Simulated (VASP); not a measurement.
# Al (P6_3/mmc) in VASP: a series of runs

The runs below take Al through single point, relaxation of cell and atoms, with r2SCAN.

Everything below comes from runs of VASP 6.6.1. Logs are shortened: lines on timing, memory, paths and dates and some standing lists are left out, and cuts for length are marked.

### 1 The cell of the first run

The structure is hexagonal, space group P6_3/mmc (No. 194). The conventional cell has a = 2.702 Å, b = 2.702 Å, c = 4.180 Å, α = 90.00°, β = 90.00°, γ = 120.00°. Within 3.4 Å of Al (site symmetry -6m2) lie 12 Al at 2.61 to 2.70 Å.

This isn't the form of Al at room conditions, which is fcc.

### 2 Single point, r2SCAN

The input, POSCAR:

```
Al
1.0
    2.7017199006      0.0000000000      0.0000000000
   -1.3508599503      2.3397580678      0.0000000000
    0.0000000000      0.0000000000      4.1799844988
Al
2
Direct
    0.3333333333      0.6666666667      0.2500000000
    0.6666666667      0.3333333333      0.7500000000
```

The input, INCAR.step1:

```
SYSTEM = Al
ALGO = Normal
EDIFF = 1E-4
ENCUT = 520
GGA = PE
ISMEAR = 0
LASPH = .TRUE.
LCHARG = .FALSE.
LREAL = .FALSE.
LWAVE = .TRUE.
NBANDS = 10
NELM = 80
PREC = Accurate
SIGMA = 0.1
```

The input, INCAR.step2:

```
SYSTEM = Al
ALGO = Normal
EDIFF = 1E-6
ENCUT = 520
ISIF = 2
ISMEAR = 0
ISTART = 1
LASPH = .TRUE.
LCHARG = .FALSE.
LMIXTAU = .TRUE.
LREAL = .FALSE.
LWAVE = .FALSE.
METAGGA = R2SCAN
NBANDS = 10
NELM = 80
PREC = Accurate
SIGMA = 0.1
```

The input, KPOINTS:

```
k-points
0
G
  6 6 4
  0 0 0
```

Potentials or basis: VASP PAW PBE potentials, release 64 (Al).

On the command line:

```
cat potpaw_PBE.64/Al/POTCAR > POTCAR
cp INCAR.step1 INCAR
mpirun -np 1 vasp_std > vasp.out
cp INCAR.step2 INCAR
mpirun -np 1 vasp_std > vasp.out
```

OUTCAR:

```text
SYSTEM = Al
   EDIFF = 1E-6
   ENCUT = 520
   ISIF = 2
   ISMEAR = 0
   ISTART = 1
   LASPH = .TRUE.
   LREAL = .FALSE.
   METAGGA = R2SCAN
   NELM = 80
   PREC = Accurate

 ion  position               nearest neighbor table
   1  0.333  0.667  0.250-   2 2.61   2 2.61   2 2.61   2 2.61   2 2.61   2 2.61
   2  0.667  0.333  0.750-   1 2.61   1 2.61   1 2.61   1 2.61   1 2.61   1 2.61

  LATTYP: Found a hexagonal cell.
 ALAT       =     2.7017199006
 C/A-ratio  =     1.5471568677

  Lattice vectors:

 A1 = (   2.7017199006,   0.0000000000,   0.0000000000)
 A2 = (  -1.3508599503,   2.3397580678,   0.0000000000)
 A3 = (   0.0000000000,   0.0000000000,   4.1799844988)

Analysis of symmetry for initial positions (statically):
=====================================================================
 Subroutine PRICEL returns:
 Original cell was already a primitive cell.

 Routine SETGRP: Setting up the symmetry group for a
 hexagonal supercell.

 Subroutine GETGRP returns: Found 24 space group operations
 (whereof 12 operations were pure point group operations)
 out of a pool of 24 trial point group operations.

The static configuration has the point symmetry D_3d.
 The point group associated with its full space group is D_6h.

Analysis of symmetry for dynamics (positions and initial velocities):
=====================================================================
 Subroutine PRICEL returns:
 Original cell was already a primitive cell.

 Routine SETGRP: Setting up the symmetry group for a
 hexagonal supercell.

 Subroutine GETGRP returns: Found 24 space group operations
 (whereof 12 operations were pure point group operations)
 out of a pool of 24 trial point group operations.

The dynamic configuration has the point symmetry D_3d.
 The point group associated with its full space group is D_6h.

 Subroutine INISYM returns: Found 24 space group operations
 (whereof 12 operations are pure point group operations),
 and found     1 'primitive' translations

----------------------------------------------------------------------------------------

                                     Primitive cell

  volume of cell :      26.4232

  direct lattice vectors                    reciprocal lattice vectors
     2.701719901  0.000000000  0.000000000     0.370134595  0.213697308  0.000000000
    -1.350859950  2.339758068  0.000000000     0.000000000  0.427394616  0.000000000
     0.000000000  0.000000000  4.179984499     0.000000000  0.000000000  0.239235337

  length of vectors
     2.701719901  2.701719901  4.179984499     0.427394616  0.427394616  0.239235337

  position of ions in fractional coordinates (direct lattice)
     0.333333333  0.666666667  0.250000000
     0.666666667  0.333333333  0.750000000

  ion indices of the primitive-cell ions
   primitive index   ion index
                 1           1
                 2           2

----------------------------------------------------------------------------------------

 KPOINTS: k-points

Automatic generation of k-mesh.
 Grid dimensions read from file:
 generate k-points for:    6    6    4

 Generating k-lattice:

  Cartesian coordinates                     Fractional coordinates (reciprocal lattice)
     0.061689099  0.035616218  0.000000000     0.166666667  0.000000000  0.000000000
     0.000000000  0.071232436  0.000000000     0.000000000  0.166666667  0.000000000
     0.000000000  0.000000000  0.059808834     0.000000000  0.000000000  0.250000000

  Length of vectors
     0.071232436  0.071232436  0.059808834

  Shift w.r.t. Gamma in fractional coordinates (k-lattice)
     0.000000000  0.000000000  0.000000000

 Subroutine IBZKPT returns following result:
 ===========================================

 Found     21 irreducible k-points:

 Following reciprocal coordinates:
            Coordinates               Weight
  0.000000  0.000000  0.000000      1.000000
  0.166667  0.000000  0.000000      6.000000
  0.333333  0.000000  0.000000      6.000000
  0.500000  0.000000  0.000000      3.000000
  0.166667  0.166667  0.000000      6.000000
  0.333333  0.166667  0.000000     12.000000
[... 13 lines left out ...]
  0.333333  0.166667  0.500000     12.000000
  0.333333  0.333333  0.500000      2.000000
   k-points           NKPTS =     21   k-points in BZ     NKDIM =     21   number of bands    NBANDS=     10
   number of dos      NEDOS =    301   number of ions     NIONS =      2
   total plane-waves  NPLWV =  12800
   dimension x,y,z NGX =    20 NGY =   20 NGZ =   32
   dimension x,y,z NGXF=    40 NGYF=   40 NGZF=   64
   ions per type =               2
   NGX,Y,Z   is equivalent  to a cutoff of  12.31, 12.31, 12.73 a.u.
   NGXF,Y,Z  is equivalent  to a cutoff of  24.61, 24.61, 25.45 a.u.
 SYSTEM =  Al
   PREC   = accura    normal or accurate (medium, high low for compatibility)
   ISTART =      1    job   : 0-new  1-cont  2-samecut
   ICHARG =      0    charge: 1-file 2-atom 10-const
   ISPIN  =      1    spin polarized calculation?
   LNONCOLLINEAR =      F non collinear calculations
   LSORBIT =      F    spin-orbit coupling
   LASPH  =      T    aspherical Exc in radial PAW
   ENCUT  =  520.0 eV  38.22 Ry    6.18 a.u.   5.02  5.02  7.77*2*pi/ulx,y,z
   NELM   =     80;   NELMIN=  2; NELMDL=  0     # of ELM steps
   EDIFF  = 0.1E-05   stopping-criterion for ELM
   LREAL  =      F    real-space projection
   EDIFFG = 0.1E-04   stopping-criterion for IOM
   NSW    =      0    number of steps for IOM
   IBRION =     -1    ionic relax: 0-MD 1-quasi-New 2-CG
   NFREE  =      0    steps in history (QN), initial steepest desc. (CG)
   ISIF   =      2    stress and relaxation
   ISYM   =      2    0-nonsym 1-usesym 2-fastsym
   POTIM  = 0.5000    time-step for ionic-motion
   TEBEG  =    0.0;   TEEND  =   0.0 temperature during run
   PSTRESS=    0.0 pullay stress
   NELECT =       6.0000    total number of electrons
   NUPDOWN=      -1.0000    fix difference up-down
   EMIN   =  10.00;   EMAX   =-10.00  energy-range for DOS
   EFERMI =   0.00;   METHOD = LEGACY
   ISMEAR =     0;   SIGMA  =   0.10  broadening in eV -4-tet -1-fermi 0-gaus
   EFERMI_NEDOS =   21; number of points for ismear=-14 and -15
   IALGO  =     38    algorithm
   IMIX   =      4    mixing-type and parameters
     AMIX     =   0.40;   BMIX     =  1.00
     AMIX_MAG =   1.60;   BMIX_MAG =  1.00
  volume/ion in A,a.u.               =      13.21        89.16
  Fermi-wavevector in a.u.,A,eV,Ry     =   0.998765  1.887392 13.572237  0.997531
  Thomas-Fermi vector in A             =   2.131010
   LORBIT       =      0    0 simple, 1 ext, 2 COOP (PROOUT), +10 PAW based schemes
   METAGGA = R2SCAN    functional components
   LHFCALC =     F    Hartree Fock is set to
   AEXX    =    0.0000 exact exchange contribution
   IVDW    =     0    specifies the selected vdW correction
   LEPSILON=     F    determine dielectric tensor
   LRPA    =     F    only Hartree local field effects (RPA)
 non-spin polarized calculation
 Gauss-broadening in eV      SIGMA  =   0.10
  energy-cutoff  :      520.00
  volume of cell :       26.42
 maximum number of plane-waves:       729
 NGX is ok and might be reduce to    20
   NGX =  9   NGY =  9   NGZ = 15

 number of electron       6.0000000 magnetization

 Free energy of the ion-electron system (eV)
  ---------------------------------------------------
  ext. energy  EPLUGINS =         0.00000000
  ---------------------------------------------------
  free energy    TOTEN  =       -12.98426494 eV

  energy without entropy =      -12.98204038  energy(sigma->0) =      -12.98315266

 E-fermi :  10.7000     XC(G=0): -11.7621

 val. band max:       10.5545493067   @ k =   0.3333   0.1667   0.0000
 cond. band min:      10.7305673783   @ k =   0.3333   0.3333   0.2500
 fundamental gap:      0.1760180716
 Fermi energy:        10.7000122721

 k-point     1 :       0.0000    0.0000    0.0000
  band No.  band energies     occupation
      1      -2.9792      2.00000
      2       5.0196      2.00000
      3       6.4116      2.00000
      4      22.6771      0.00000
      5      22.6772      0.00000
      6      22.8259      0.00000
      7      22.8259      0.00000
      8      24.9632      0.00000
      9      27.1823      0.00000
     10      28.5962      0.00000

 k-point     2 :       0.1667    0.0000    0.0000
  band No.  band energies     occupation
      1      -2.1886      2.00000
      2       5.7390      2.00000
      3       7.1267      2.00000
      4      15.9806      0.00000
      5      19.5267      0.00000
      6      20.6752      0.00000
      7      23.0194      0.00000
      8      25.3961      0.00000
      9      26.2152      0.00000
     10      26.6247      0.00000

 k-point     3 :       0.3333    0.0000    0.0000
  band No.  band energies     occupation
      1       0.1508      2.00000
      2       7.9022      2.00000
      3       8.2711      2.00000
      4      10.5475      1.96896
      5      16.6296      0.00000
      6      16.9669      0.00000
      7      17.5926      0.00000
      8      21.4848      0.00000
      9      24.0258      0.00000
     10      26.0734      0.00000

 k-point     4 :       0.5000    0.0000    0.0000
  band No.  band energies     occupation
      1       3.8660      2.00000
      2       4.0017      2.00000
      3      11.2591      0.00000
      4      11.8193      0.00000
      5      12.9191      0.00000
      6      13.1814      0.00000
      7      16.9503      0.00000
      8      20.1443      0.00000
      9      23.2708      0.00000
     10      25.5969      0.00000

 k-point     5 :       0.1667    0.1667    0.0000
  band No.  band energies     occupation
      1      -0.6235      2.00000
      2       7.1805      2.00000
      3       8.3809      2.00000
      4      12.7250      0.00000
      5      13.7442      0.00000
      6      19.6963      0.00000
      7      20.8984      0.00000
      8      21.4530      0.00000
      9      22.8850      0.00000
     10      26.0022      0.00000

 k-point     6 :       0.3333    0.1667    0.0000
  band No.  band energies     occupation
      1       2.4403      2.00000
      2       6.8069      2.00000
      3      10.0642      2.00000
      4      10.5545      1.96033
      5      12.8399      0.00000
      6      14.4454      0.00000
      7      17.1306      0.00000
      8      18.9093      0.00000
      9      21.3849      0.00000
     10      25.1973      0.00000
[... 144 lines left out ...]
 k-point    18 :       0.5000    0.0000    0.5000
  band No.  band energies     occupation
      1       5.4507      2.00000
      2       5.4507      2.00000
      3       6.7826      2.00000
      4       6.7826      2.00000
      5      18.7521      0.00000
      6      18.7521      0.00000
      7      19.0625      0.00000
      8      19.0625      0.00000
      9      22.8941      0.00000
     10      22.8941      0.00000

 k-point    19 :       0.1667    0.1667    0.5000
  band No.  band energies     occupation
      1       1.5413      2.00000
      2       1.5413      2.00000
      3      14.2183      0.00000
      4      14.2183      0.00000
      5      15.2765      0.00000
      6      15.2765      0.00000
      7      19.1899      0.00000
      8      19.1899      0.00000
      9      27.8173      0.00000
     10      27.8173      0.00000

 k-point    20 :       0.3333    0.1667    0.5000
  band No.  band energies     occupation
      1       4.5078      2.00000
      2       4.5078      2.00000
      3       9.1021      2.00000
      4       9.1021      2.00000
      5      13.6802      0.00000
      6      13.6802      0.00000
      7      21.5233      0.00000
      8      21.5233      0.00000
      9      25.0823      0.00000
     10      25.0823      0.00000

 k-point    21 :       0.3333    0.3333    0.5000
  band No.  band energies     occupation
      1       7.2627      2.00000
      2       7.2627      2.00000
      3       8.1259      2.00000
      4       8.1259      2.00000
      5       9.8735      2.00000
      6       9.8735      2.00000
      7      24.7034      0.00000
      8      24.7034      0.00000
      9      24.7779      0.00000
     10      24.7779      0.00000

------------------------ aborting loop because EDIFF is reached ----------------------------------------

  FORCE on cell =-STRESS in cart. coord.  units (eV):
  Direction    XX          YY          ZZ          XY          YZ          ZX
  --------------------------------------------------------------------------------------
  -------------------------------------------------------------------------------------
  Total        3.9861433      3.9861433      5.1501774      0.0000000     -0.0000000      0.0000000
  in kB      241.7004998    241.7004998    312.2819102      0.0000000     -0.0000000      0.0000000
  external PRESSURE =     265.2276366 kB  Pullay stress =       0.0000000 kB

 VOLUME and BASIS-vectors are now :
 -----------------------------------------------------------------------------
  energy-cutoff  :      520.00
  volume of cell :       26.42
      direct lattice vectors                 reciprocal lattice vectors
     2.701719901  0.000000000  0.000000000     0.370134595  0.213697308  0.000000000
    -1.350859950  2.339758068  0.000000000     0.000000000  0.427394616  0.000000000
     0.000000000  0.000000000  4.179984499     0.000000000  0.000000000  0.239235337

 POSITION                                       TOTAL-FORCE (eV/Angst)
 -----------------------------------------------------------------------------------
     -0.00000      1.55984      1.04500         0.000000     -0.000000      0.000000
      1.35086      0.77992      3.13499        -0.000000      0.000000      0.000000
 -----------------------------------------------------------------------------------
    total drift:                                0.000000     -0.000000      0.000000

  FREE ENERGIE OF THE ION-ELECTRON SYSTEM (eV)
  ---------------------------------------------------
  free  energy   TOTEN  =       -12.9842649410 eV

  energy  without entropy=      -12.9820403752  energy(sigma->0) =      -12.98315266
```

Run time: 20 s. Hardware: 1 thread of Intel Xeon 8259CL, shared host; peak memory 0.13 GiB.

Results:

* Free energy: -12.9843 eV
* Pressure: 26.5 GPa
* Band gap on the k mesh: zero (bands 3 and 4 overlap by 9.42 eV)

Levels at points of the mesh, in eV from the Fermi level:
```tsv
k point	band 1	band 2	band 3	band 4	band 5	band 6	band 7	band 8
(0.00, 0.00, 0.00)	-13.68	-5.68	-4.29	11.98	11.98	12.13	12.13	14.26
(0.50, 0.00, 0.00)	-6.83	-6.70	0.56	1.12	2.22	2.48	6.25	9.44
(0.00, 0.00, 0.50)	-11.47	-11.47	5.21	5.21	12.96	12.96	12.96	12.96
(0.50, 0.00, 0.50)	-5.25	-5.25	-3.92	-3.92	8.05	8.05	8.36	8.36
```

Caveat: the k points lie up to 0.45 Å⁻¹ apart, too coarse for converged energies and pressures of a metal; the PAW data sets were made with another functional, which shifts forces and pressure a little.

### 3 Single point, r2SCAN

This run uses another cell than the first one, of 15.97 Å³/atom.

The input, POSCAR:

```
Al
1.0
    2.8199280759      0.0000000000      0.0000000000
   -1.4099640380      2.4421293506      0.0000000000
    0.0000000000      0.0000000000      4.6369649269
Al
2
Direct
    0.3333333333      0.6666666667      0.2500000000
    0.6666666667      0.3333333333      0.7500000000
```

The input, INCAR.step1:

```
SYSTEM = Al
PREC     = Accurate       ! precision mode
ENCUT    = 520            ! plane-wave cutoff, eV
ISMEAR   = 0              ! smearing method
SIGMA    = 0.1            ! smearing width, eV
LREAL    = .FALSE.        ! projectors in reciprocal space
LASPH    = .TRUE.         ! aspherical terms in the spheres
NELM     = 60             ! most SCF steps
NBANDS   = 10             ! bands
GGA      = PE             ! functional
ALGO     = Normal         ! electronic algorithm
EDIFF    = 1E-4           ! SCF threshold, eV
LWAVE    = .TRUE.         ! write WAVECAR
LCHARG   = .FALSE.        ! write CHGCAR
```

The input, INCAR.step2:

```
SYSTEM = Al
PREC     = Accurate       ! precision mode
ENCUT    = 520            ! plane-wave cutoff, eV
EDIFF    = 1E-6           ! SCF threshold, eV
ISMEAR   = 0              ! smearing method
SIGMA    = 0.1            ! smearing width, eV
LREAL    = .FALSE.        ! projectors in reciprocal space
LASPH    = .TRUE.         ! aspherical terms in the spheres
NELM     = 60             ! most SCF steps
ALGO     = Normal         ! electronic algorithm
ISIF     = 2              ! what is computed and relaxed
LWAVE    = .FALSE.        ! write WAVECAR
LCHARG   = .FALSE.        ! write CHGCAR
METAGGA  = R2SCAN         ! meta-GGA
LMIXTAU  = .TRUE.       
NBANDS   = 10             ! bands
ISTART   = 1
```

The input, KPOINTS:

```
regular mesh
0
G
  12 12 6
  0 0 0
```

Potentials or basis: VASP PAW PBE potentials, release 64 (Al).

On the command line:

```
cat potpaw_PBE.64/Al/POTCAR > POTCAR
cp INCAR.step1 INCAR
mpirun -np 1 vasp_std > vasp.out
cp INCAR.step2 INCAR
mpirun -np 1 vasp_std > vasp.out
```

Run time: 94 s. Hardware: 1 thread of Intel Xeon 8259CL, shared host; peak memory 0.16 GiB.

The run converged. Its results:

| Item | Value |
| --- | --- |
| Free energy | -13.4064 eV |
| Pressure | -0.3 GPa |
| Band gap on the k mesh | zero (bands 3 and 4 overlap by 7.75 eV) |

Stress tensor (GPa, compression positive):
```
-0.35  0.00  0.00
 0.00 -0.35  0.00
 0.00  0.00 -0.20
```

Levels at points of the mesh, in eV from the Fermi level:
```csv
k point,band 1,band 2,band 3,band 4,band 5,band 6
"(0.00, 0.00, 0.00)",-12.01,-5.11,-4.60,11.81,11.81,12.00
"(0.50, 0.00, 0.00)",-5.59,-5.58,0.68,1.35,1.47,2.09
"(0.00, 0.00, 0.50)",-10.19,-10.19,3.67,3.67,12.90,12.90
"(0.50, 0.00, 0.50)",-4.27,-4.27,-3.30,-3.30,7.88,7.88
```

Caveat: the PAW data sets were made with another functional, which shifts forces and pressure a little.

### 4 Single point, r2SCAN

This run uses another cell than the first one, of 16.01 Å³/atom.

The input, POSCAR:

```
Al
1.0
    2.8351680950      0.0000000000      0.0000000000
   -1.4175840475      2.4553275943      0.0000000000
    0.0000000000      0.0000000000      4.5995409371
Al
2
Direct
    0.3333333333      0.6666666667      0.2500000000
    0.6666666667      0.3333333333      0.7500000000
```

The input, INCAR.step1:

```
PREC = Accurate
ENCUT = 520
ISMEAR = 0
SIGMA = 0.1
LREAL = False
LASPH = True
NELM = 60
NBANDS = 10
GGA = PE
ALGO = Normal
EDIFF = 1E-4
LWAVE = True
LCHARG = False
```

The input, INCAR.step2:

```
PREC = Accurate
ENCUT = 520
EDIFF = 1E-7
ISMEAR = 0
SIGMA = 0.1
LREAL = False
LASPH = True
NELM = 60
ALGO = Normal
ISIF = 2
LWAVE = False
LCHARG = False
METAGGA = R2SCAN
LMIXTAU = True
NBANDS = 10
ISTART = 1
```

The input, KPOINTS:

```
regular mesh
0
Gamma
  18 18 10
```

On the command line:

```
cat potpaw_PBE.64/Al/POTCAR > POTCAR
cp INCAR.step1 INCAR
mpirun -np 1 vasp_std > vasp.out
cp INCAR.step2 INCAR
mpirun -np 1 vasp_std > vasp.out
```

It took 4.5 min on 1 thread of Intel Xeon 8259CL, shared host; peak memory 0.2 GiB.

Results (log left out):

| Item | Value |
| --- | --- |
| Free energy | -13.3973 eV |
| Pressure | -0.3 GPa |
| Band gap on the k mesh | zero (bands 3 and 4 overlap by 7.94 eV) |

Levels at points of the mesh, in eV from the Fermi level:
```
           k point  band 1  band 2  band 3  band 4  band 5  band 6  band 7
(0.00, 0.00, 0.00)  -12.08   -5.10   -4.51   11.46   11.46   11.72   11.72
(0.50, 0.00, 0.00)   -5.73   -5.70    0.60    1.40    1.41    2.09    6.06
(0.00, 0.00, 0.50)  -10.23  -10.23    3.85    3.85   12.62   12.62   12.62
(0.50, 0.00, 0.50)   -4.36   -4.36   -3.41   -3.41    7.63    7.63    8.03
```

Caveat: the PAW data sets were made with another functional, which shifts forces and pressure a little.

(Part 1 of 2 ends here.)
